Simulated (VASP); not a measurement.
A run of VASP 6.6.1 is set up as follows.

INCAR

```
SYSTEM = Br
  ALGO = Normal
  EDIFF = 1E-6
  ENCUT = 500
  GGA = CA
  GGA_COMPAT = .False.
  ISIF = 2
  ISMEAR = -1
  LASPH = .True.
  LCHARG = .False.
  LREAL = .False.
  LWAVE = .False.
  NBANDS = 10
  NELM = 120
  PREC = Accurate
  SIGMA = 0.1
```

Contents of KPOINTS:

```
k-points
0
Gamma
  14 14 14
  0 0 0
```

File POSCAR:

```
Br
1.0
    0.0000000000      2.2554924193      2.2554924193
    2.2554924193      0.0000000000      2.2554924193
    2.2554924193      2.2554924193      0.0000000000
Br
1
Direct
    0.0000000000      0.0000000000      0.0000000000
```

Potentials or basis: VASP PAW LDA potentials, release 64 (Br).

Command:

```sh
$ cat potpaw_LDA.64/Br/POTCAR > POTCAR
$ mpirun -np 1 vasp_std > vasp.out
```

**Question.** Predict the pressure.

**Answer.** 0.1 GPa.

**Question.** Predict the band gap on the k mesh.

**Answer.** Zero (an odd number of electrons rules out a gap without spin polarisation).

Caveat: an odd number of electrons without spin polarisation forces a metal; a magnetic or distorted state may lie lower.

Timing: the LDA single point behind this took 9.6 s of wall time on one MPI rank of Intel Xeon (Emerald Rapids). The host was shared, so the time is rough.
